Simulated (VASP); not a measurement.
# Al in VASP: further runs

Al is run at these levels: PBE; tasks: single point.

Program: VASP 6.6.1. These are calculated values, not measurements. Logs are shortened: lines on timing, memory, paths and dates and some standing lists are left out, and cuts for length are marked.

## (1) The cell of the first run

The cell holds a slab with vacuum, 6 atoms: a = 2.857 Å, b = 2.857 Å, c = 26.103 Å, α = 90.00°, β = 90.00°, γ = 90.00°.

## (2) Single point, PBE

The input, INCAR:

```
ALGO = Normal
DIPOL = 0.5 0.5 0.500
EDIFF = 1E-7
ENCUT = 520
GGA = PE
IDIPOL = 3
ISIF = 2
ISMEAR = -1
LASPH = T
LCHARG = F
LDIPOL = T
LREAL = F
LWAVE = F
NBANDS = 18
NELM = 80
PREC = Accurate
SIGMA = 0.08
```

The input, KPOINTS:

```
k-points
0
Gamma
  14 14 1
```

The input, POSCAR:

```
Al
1.0
    2.8574853682      0.0000000000      0.0000000000
    0.0000000000      2.8574853682      0.0000000000
    0.0000000000      0.0000000000     26.1027000000
Al
6
Direct
    0.2500000000      0.2500000000      0.3046289729
    0.7500000000      0.7500000000      0.3834679539
    0.2500000000      0.2500000000      0.4612594304
    0.7500000000      0.7500000000      0.5387405689
    0.2500000000      0.2500000000      0.6165320451
    0.7500000000      0.7500000000      0.6953710288
```

Potentials or basis: VASP PAW PBE potentials, release 64 (Al).

Launch:

```sh
$ cat potpaw_PBE.64/Al/POTCAR > POTCAR
$ mpirun -np 1 vasp_std > vasp.out
```

OUTCAR:

```text
EDIFF = 1E-7
   ENCUT = 520
   GGA = PE
   ISIF = 2
   ISMEAR = -1
   LASPH = T
   LREAL = F
   NELM = 80
   PREC = Accurate

 ion  position               nearest neighbor table
   1  0.250  0.250  0.305-   2 2.88   2 2.88   2 2.88   2 2.88
   2  0.750  0.750  0.383-   3 2.86   3 2.86   3 2.86   3 2.86   1 2.88   1 2.88   1 2.88   1 2.88

   3  0.250  0.250  0.461-   4 2.86   4 2.86   4 2.86   4 2.86   2 2.86   2 2.86   2 2.86   2 2.86

   4  0.750  0.750  0.539-   3 2.86   3 2.86   3 2.86   3 2.86   5 2.86   5 2.86   5 2.86   5 2.86

   5  0.250  0.250  0.617-   4 2.86   4 2.86   4 2.86   4 2.86   6 2.88   6 2.88   6 2.88   6 2.88

   6  0.750  0.750  0.695-   5 2.88   5 2.88   5 2.88   5 2.88

  LATTYP: Found a simple tetragonal cell.
 ALAT       =     2.8574853682
 C/A-ratio  =     9.1348499245

  Lattice vectors:

 A1 = (   2.8574853682,   0.0000000000,   0.0000000000)
 A2 = (   0.0000000000,   2.8574853682,   0.0000000000)
 A3 = (   0.0000000000,   0.0000000000,  26.1027000000)

Analysis of symmetry for initial positions (statically):
=====================================================================
 Subroutine PRICEL returns:
 Original cell was already a primitive cell.

 Routine SETGRP: Setting up the symmetry group for a
 simple tetragonal supercell.

 Subroutine GETGRP returns: Found 16 space group operations
 (whereof  4 operations were pure point group operations)
 out of a pool of 16 trial point group operations.

The static configuration has the point symmetry C_2h.
 The point group associated with its full space group is D_4h.

Analysis of symmetry for dynamics (positions and initial velocities):
=====================================================================
 Subroutine PRICEL returns:
 Original cell was already a primitive cell.

 Routine SETGRP: Setting up the symmetry group for a
 simple tetragonal supercell.

 Subroutine GETGRP returns: Found 16 space group operations
 (whereof  4 operations were pure point group operations)
 out of a pool of 16 trial point group operations.

The dynamic configuration has the point symmetry C_2h.
 The point group associated with its full space group is D_4h.

 Subroutine INISYM returns: Found 16 space group operations
 (whereof  4 operations are pure point group operations),
 and found     1 'primitive' translations

----------------------------------------------------------------------------------------

                                     Primitive cell

  volume of cell :     213.1344

  direct lattice vectors                    reciprocal lattice vectors
     2.857485368  0.000000000  0.000000000     0.349958047  0.000000000  0.000000000
     0.000000000  2.857485368  0.000000000     0.000000000  0.349958047  0.000000000
     0.000000000  0.000000000 26.102700000     0.000000000  0.000000000  0.038310213

  length of vectors
     2.857485368  2.857485368 26.102700000     0.349958047  0.349958047  0.038310213

  position of ions in fractional coordinates (direct lattice)
     0.250000000  0.250000000  0.304628973
     0.750000000  0.750000000  0.383467954
     0.250000000  0.250000000  0.461259430
     0.750000000  0.750000000  0.538740569
     0.250000000  0.250000000  0.616532045
     0.750000000  0.750000000  0.695371029

  ion indices of the primitive-cell ions
   primitive index   ion index
                 1           1
                 2           2
                 3           3
                 4           4
                 5           5
                 6           6

----------------------------------------------------------------------------------------

 KPOINTS: k-points

Automatic generation of k-mesh.
 Grid dimensions read from file:
 generate k-points for:   14   14    1

 Generating k-lattice:

  Cartesian coordinates                     Fractional coordinates (reciprocal lattice)
     0.024997003  0.000000000  0.000000000     0.071428571  0.000000000  0.000000000
     0.000000000  0.024997003  0.000000000     0.000000000  0.071428571  0.000000000
     0.000000000  0.000000000  0.038310213     0.000000000  0.000000000  1.000000000

  Length of vectors
     0.024997003  0.024997003  0.038310213

  Shift w.r.t. Gamma in fractional coordinates (k-lattice)
     0.000000000  0.000000000  0.000000000

 Subroutine IBZKPT returns following result:
 ===========================================

 Found     36 irreducible k-points:

 Following reciprocal coordinates:
            Coordinates               Weight
  0.000000  0.000000  0.000000      1.000000
  0.071429  0.000000  0.000000      4.000000
  0.142857  0.000000  0.000000      4.000000
  0.214286  0.000000  0.000000      4.000000
  0.285714  0.000000  0.000000      4.000000
  0.357143  0.000000  0.000000      4.000000
[... 16 lines left out ...]
  0.285714  0.214286  0.000000      8.000000
  0.357143  0.214286  0.000000      8.000000
 [... further k-points ...]
   k-points           NKPTS =     36   k-points in BZ     NKDIM =     36   number of bands    NBANDS=     18
   number of dos      NEDOS =    301   number of ions     NIONS =      6
   total plane-waves  NPLWV = 112896
   dimension x,y,z NGX =    24 NGY =   24 NGZ =  196
   dimension x,y,z NGXF=    48 NGYF=   48 NGZF=  392
   ions per type =               6
   NGX,Y,Z   is equivalent  to a cutoff of  13.96, 13.96, 12.48 a.u.
   NGXF,Y,Z  is equivalent  to a cutoff of  27.93, 27.93, 24.97 a.u.
 SYSTEM =  unknown system
   PREC   = accura    normal or accurate (medium, high low for compatibility)
   ISTART =      0    job   : 0-new  1-cont  2-samecut
   ICHARG =      2    charge: 1-file 2-atom 10-const
   ISPIN  =      1    spin polarized calculation?
   LNONCOLLINEAR =      F non collinear calculations
   LSORBIT =      F    spin-orbit coupling
   LASPH  =      T    aspherical Exc in radial PAW
   ENCUT  =  520.0 eV  38.22 Ry    6.18 a.u.   5.31  5.31 48.53*2*pi/ulx,y,z
   NELM   =     80;   NELMIN=  2; NELMDL= -5     # of ELM steps
   EDIFF  = 0.1E-06   stopping-criterion for ELM
   LREAL  =      F    real-space projection
   EDIFFG = 0.1E-05   stopping-criterion for IOM
   NSW    =      0    number of steps for IOM
   IBRION =     -1    ionic relax: 0-MD 1-quasi-New 2-CG
   NFREE  =      0    steps in history (QN), initial steepest desc. (CG)
   ISIF   =      2    stress and relaxation
   ISYM   =      2    0-nonsym 1-usesym 2-fastsym
   POTIM  = 0.5000    time-step for ionic-motion
   TEBEG  =    0.0;   TEEND  =   0.0 temperature during run
   PSTRESS=    0.0 pullay stress
   NELECT =      18.0000    total number of electrons
   NUPDOWN=      -1.0000    fix difference up-down
   EMIN   =  10.00;   EMAX   =-10.00  energy-range for DOS
   EFERMI =   0.00;   METHOD = LEGACY
   ISMEAR =    -1;   SIGMA  =   0.08  broadening in eV -4-tet -1-fermi 0-gaus
   EFERMI_NEDOS =   21; number of points for ismear=-14 and -15
   IALGO  =     38    algorithm
   IMIX   =      4    mixing-type and parameters
     AMIX     =   0.40;   BMIX     =  1.00
     AMIX_MAG =   1.60;   BMIX_MAG =  1.00
  volume/ion in A,a.u.               =      35.52       239.72
  Fermi-wavevector in a.u.,A,eV,Ry     =   0.718259  1.357313  7.019194  0.515896
  Thomas-Fermi vector in A             =   1.807151
   LORBIT       =      0    0 simple, 1 ext, 2 COOP (PROOUT), +10 PAW based schemes
   GGA     = PE    functional components
   LHFCALC =     F    Hartree Fock is set to
   AEXX    =    0.0000 exact exchange contribution
   IVDW    =     0    specifies the selected vdW correction
   LEPSILON=     F    determine dielectric tensor
   LRPA    =     F    only Hartree local field effects (RPA)
 non-spin polarized calculation
  energy-cutoff  :      520.00
  volume of cell :      213.13
 maximum number of plane-waves:      5790
 NGX is ok and might be reduce to    24

 dipolmoment           0.000000      0.000000     -0.000000 electrons x Angstroem

 number of electron      18.0000000 magnetization

 dipolmoment           0.000000      0.000000      0.000000 electrons x Angstroem

 Free energy of the ion-electron system (eV)
  ---------------------------------------------------
  ext. energy  EPLUGINS =         0.00000000
  ---------------------------------------------------
  free energy    TOTEN  =       -21.53412858 eV

  energy without entropy =      -21.47325034  energy(sigma->0) =      -21.50368946

 E-fermi :   1.4885     XC(G=0):  -5.5061

 val. band max:        1.4514272991   @ k =   0.3571   0.0000   0.0000
 cond. band min:       1.5359841894   @ k =   0.3571   0.0714   0.0000
 fundamental gap:      0.0845568903
 Fermi energy:         1.4885337590

 k-point     1 :       0.0000    0.0000    0.0000
  band No.  band energies     occupation
      1      -9.3745      2.00000
      2      -8.6905      2.00000
      3      -7.6187      2.00000
      4      -6.1936      2.00000
      5      -4.4287      2.00000
      6      -2.2772      2.00000
[... 10 lines left out ...]
     17       7.6714      0.00000
     18       7.9324      0.00000

 k-point     2 :       0.0714    0.0000    0.0000
  band No.  band energies     occupation
      1      -9.2821      2.00000
      2      -8.5985      2.00000
      3      -7.5273      2.00000
      4      -6.1030      2.00000
      5      -4.3388      2.00000
      6      -2.1878      2.00000
[... 10 lines left out ...]
     17       7.4089      0.00000
     18       8.1604      0.00000

 k-point     3 :       0.1429    0.0000    0.0000
  band No.  band energies     occupation
      1      -9.0054      2.00000
      2      -8.3230      2.00000
      3      -7.2535      2.00000
      4      -5.8314      2.00000
      5      -4.0697      2.00000
      6      -1.9203      2.00000
[... 10 lines left out ...]
     17       7.4480      0.00000
     18       7.6466      0.00000

 k-point     4 :       0.2143    0.0000    0.0000
  band No.  band energies     occupation
      1      -8.5455      2.00000
      2      -7.8649      2.00000
      3      -6.7984      2.00000
      4      -5.3800      2.00000
      5      -3.6225      2.00000
      6      -1.4773      2.00000
[... 10 lines left out ...]
     17       7.7458      0.00000
     18       7.9097      0.00000

 k-point     5 :       0.2857    0.0000    0.0000
  band No.  band energies     occupation
      1      -7.9040      2.00000
      2      -7.2260      2.00000
      3      -6.1635      2.00000
      4      -4.7505      2.00000
      5      -2.9993      2.00000
      6      -0.8819      2.00000
[... 10 lines left out ...]
     17       7.2116      0.00000
     18       7.8816      0.00000

 k-point     6 :       0.3571    0.0000    0.0000
  band No.  band energies     occupation
      1      -7.0835      2.00000
      2      -6.4087      2.00000
      3      -5.3516      2.00000
      4      -3.9458      2.00000
      5      -2.2052      2.00000
      6      -2.0839      2.00000
[... 307 lines left out ...]
 k-point    21 :       0.5000    0.1429    0.0000
  band No.  band energies     occupation
      1      -4.5627      2.00000
      2      -4.5627      2.00000
      3      -3.8995      2.00000
      4      -3.8995      2.00000
      5      -2.8486      2.00000
      6      -2.8486      2.00000
[... 10 lines left out ...]
     17       7.7756      0.00000
     18       7.7756      0.00000

 k-point    22 :       0.2143    0.2143    0.0000
  band No.  band energies     occupation
      1      -7.7213      2.00000
      2      -7.0439      2.00000
      3      -5.9825      2.00000
      4      -4.5708      2.00000
      5      -2.8211      2.00000
      6      -0.6831      2.00000
[... 10 lines left out ...]
     17       6.1420      0.00000
     18       6.1467      0.00000

 k-point    23 :       0.2857    0.2143    0.0000
  band No.  band energies     occupation
      1      -7.0836      2.00000
      2      -6.4087      2.00000
      3      -5.3514      2.00000
      4      -3.9450      2.00000
      5      -2.2019      2.00000
      6      -0.0951      2.00000
[... 10 lines left out ...]
     17       6.0151      0.00000
     18       6.3578      0.00000

 k-point    24 :       0.3571    0.2143    0.0000
  band No.  band energies     occupation
      1      -6.2682      2.00000
      2      -5.5965      2.00000
      3      -4.5445      2.00000
      4      -3.1454      2.00000
      5      -1.4144      2.00000
      6      -1.3281      2.00000
[... 10 lines left out ...]
     17       5.5169      0.00000
     18       6.6890      0.00000

 [... further k-points ...]

------------------------ aborting loop because EDIFF is reached ----------------------------------------

 vacuum level on the upper side and lower side of the slab       (xc-potential included)        -0.116        -0.116

  FORCE on cell =-STRESS in cart. coord.  units (eV):
  Direction    XX          YY          ZZ          XY          YZ          ZX
  --------------------------------------------------------------------------------------
  -------------------------------------------------------------------------------------
  Total       -1.7927598     -1.7927598     -0.0130812     -0.0000000      0.0000000      0.0000000
  in kB      -13.4765657    -13.4765657     -0.0983344     -0.0000000      0.0000000      0.0000000
  external PRESSURE =      -9.0171553 kB  Pullay stress =       0.0000000 kB

 VOLUME and BASIS-vectors are now :
 -----------------------------------------------------------------------------
  energy-cutoff  :      520.00
  volume of cell :      213.13
      direct lattice vectors                 reciprocal lattice vectors
     2.857485368  0.000000000  0.000000000     0.349958047  0.000000000  0.000000000
     0.000000000  2.857485368  0.000000000     0.000000000  0.349958047  0.000000000
     0.000000000  0.000000000 26.102700000     0.000000000  0.000000000  0.038310213

 POSITION                                       TOTAL-FORCE (eV/Angst)
 -----------------------------------------------------------------------------------
      0.71437      0.71437      7.95164        -0.000000     -0.000000      0.000823
      2.14311      2.14311     10.00955         0.000000      0.000000      0.000152
      0.71437      0.71437     12.04012        -0.000000      0.000000      0.000383
      2.14311      2.14311     14.06258        -0.000000     -0.000000     -0.000383
      0.71437      0.71437     16.09315         0.000000     -0.000000     -0.000152
      2.14311      2.14311     18.15106         0.000000      0.000000     -0.000823
 -----------------------------------------------------------------------------------
    total drift:                                0.000000      0.000000      0.000008

  FREE ENERGIE OF THE ION-ELECTRON SYSTEM (eV)
  ---------------------------------------------------
  free  energy   TOTEN  =       -21.5341285827 eV

  energy  without entropy=      -21.4732503383  energy(sigma->0) =      -21.50368946

 vacuum level on the upper side and lower side of the slab         5.673         5.673
```

Run time: 2.5 min. Hardware: 1 thread of AMD EPYC 9R45 (Zen 5), shared host; peak memory 0.32 GiB.

What came out:

```yaml
Free_energy: -21.5341 eV
Band_gap_on_the_k_mesh: zero (bands 9 and 10 overlap by 4.32 eV)
```

Levels at points of the mesh, in eV from the Fermi level:
```csv
k point,band 6,band 7,band 8,band 9,band 10,band 11,band 12,band 13
"(0.00, 0.00, 0.00)",-3.77,-2.23,0.55,2.57,3.83,4.22,5.46,5.52
"(0.50, 0.00, 0.00)",-4.69,-3.31,-3.31,-1.58,-1.58,0.53,0.53,2.07
"(0.50, 0.50, 0.00)",-1.34,-1.04,-1.04,-0.68,-0.68,0.29,0.29,0.44
```

[end of part 1 of 2]

The gap in the log of VASP goes by the Fermi energy; the results here count the filled bands.